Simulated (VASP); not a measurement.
The system is Al3Ru.

```
Al Ru
1.0
    -2.48388    2.48388    2.48388
     2.48388   -2.48388    2.48388
     2.48388    2.48388   -2.48388
Al Ru
3 1
Cartesian
  2.4839 0.0000 0.0000
  0.0000 2.4839 0.0000
  0.0000 0.0000 2.4839
  0.0000 0.0000 0.0000
```

The cell was generated, and may not be a known phase.

| Property | Result |
| --- | --- |
| Program | VASP 6.6.1 |
| Task | relaxation of cell and atoms |
| Functional | PBE |
| Potentials or basis | VASP PAW PBE potentials, release 64 (Al, Ru_pv) |
| Cutoff | 600 eV |
| k mesh | 6 × 6 × 6 |
| Occupations | gaussian, width 0.1 eV |
| Spin | no spin polarisation |

At the start: pressure 17.4 GPa; volume 15.32 Å³/atom.

Question: How do energy, volume and symmetry change on relaxing?

Answer: Over 3 steps the energy falls by 112.3 meV/atom and the volume is 17.67 Å³/atom (+15.3 %); space group Im-3m (No. 229, to 0.1 Å) before and after.

The path:
| step | energy change (eV) | largest force (eV/Å) | pressure (GPa) | volume (Å³) |
| --- | --- | --- | --- | --- |
| 1 | 0.0000 | 0.0000 | 17.35 | 61.30 |
| 2 | -0.3044 | 0.0000 | -6.49 | 77.23 |
| 3 | -0.4491 | 0.0000 | -0.05 | 70.70 |

Final structure:
```
Al Ru
1.0
    -2.60485    2.60485    2.60485
     2.60485   -2.60485    2.60485
     2.60485    2.60485   -2.60485
Al Ru
3 1
Direct
  0.00000 0.50000 0.50000
  0.50000 0.00000 0.50000
  0.50000 0.50000 0.00000
  0.00000 0.00000 0.00000
```

Caveat: the volume moved by over 15 % at a fixed basis, so the end points are rough.

The PBE cell relaxation behind this (4 atoms in its input) took 29 s on one MPI rank of AMD EPYC 9R45 (Zen 5). Launch command: `mpirun -np 1 vasp_std > vasp.out`. The host was shared with other jobs, which can slow a run.
